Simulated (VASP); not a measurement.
Set up this calculation in VASP 6.6.1, as the native input.

```yaml
Task: relaxation of cell and atoms
Functional: HF
Potentials_or_basis: VASP PAW PBE potentials, release 64 (Sn_d, Se)
Cutoff: 600 eV
k_mesh: 4 × 4 × 4
Occupations: fermi-dirac, width 0.05 eV
Spin: no spin polarisation
Dipole_correction: no
Grid_for_exact_exchange_PRECFOCK: Normal
Further_INCAR_settings: ALGO = Normal; EDIFF = 1e-06; IBRION = 2; EDIFFG = -0.01; NSW = 60; ISIF = 3
Share_of_exact_exchange: 1
```

The system is SnSe.

```
Sn Se
1.0
     0.00000    3.39084    3.39084
     3.39084    0.00000    3.39084
     3.39084    3.39084    0.00000
Sn Se
1 1
Direct
  0.00000 0.00000 0.00000
  0.75000 0.75000 0.75000
```

One way to write it, as run:

POSCAR

```
SnSe
1.0
    0.0000000000      3.3908400000      3.3908400000
    3.3908400000      0.0000000000      3.3908400000
    3.3908400000      3.3908400000      0.0000000000
Sn Se
1 1
Direct
    0.0000000000      0.0000000000      0.0000000000
    0.7500000000      0.7500000000      0.7500000000
```

INCAR.step1

```
SYSTEM = SnSe
PREC = Accurate
ENCUT = 600
EDIFF = 1E-5
ISMEAR = -1
SIGMA = 0.05
LREAL = .False.
LASPH = .True.
NELM = 80
ALGO = Normal
LWAVE = .True.
LCHARG = .False.
GGA = PE
NBANDS = 17
```

INCAR.step2

```
SYSTEM = SnSe
PREC = Accurate
ENCUT = 600
EDIFF = 1E-6
ISMEAR = -1
SIGMA = 0.05
LREAL = .False.
LASPH = .True.
NELM = 80
ALGO = Normal
ISIF = 3
LWAVE = .False.
LCHARG = .False.
GGA = PE
LHFCALC = .True.
AEXX = 1.0
ALDAC = 0.0
AGGAC = 0.0
PRECFOCK = Normal
IBRION = 2
NSW = 60
EDIFFG = -0.01
ISTART = 1
```

KPOINTS

```
regular mesh
0
Gamma
  4 4 4
  0 0 0
```

Potentials or basis: VASP PAW PBE potentials, release 64 (Sn_d, Se).

Run with:

```console
$ cat potpaw_PBE.64/Sn_d/POTCAR potpaw_PBE.64/Se/POTCAR > POTCAR
$ cp INCAR.step1 INCAR
$ mpirun -np 1 vasp_std > vasp.out
$ cp INCAR.step2 INCAR
$ mpirun -np 1 vasp_std > vasp.out
```

It gave:

```json
{
 "Relaxed volume": "41.74 Å³/atom",
 "Relaxed cell": "a = 4.906 Å, b = 4.906 Å, c = 4.906 Å, α = 60.00°, β = 60.00°, γ = 60.00°",
 "Space group after relaxing (to 0.1 Å)": "F-43m (No. 216)",
 "Energy gained by relaxing": "20.2 meV/atom",
 "Ionic steps": "3",
 "Pressure after relaxing": "0.0 GPa",
 "Band gap on the k mesh": "4.86 eV (least direct gap 5.62 eV)"
}
```

Caveat: the PAW data sets were made with another functional, which shifts forces and pressure a little; spin-orbit coupling is left out, which moves the levels of the heavy elements.

Wall time 40 min on 1 thread of Intel(R) Xeon(R) 6975P-C (Granite Rapids), on a shared host, peak memory 0.26 GiB.
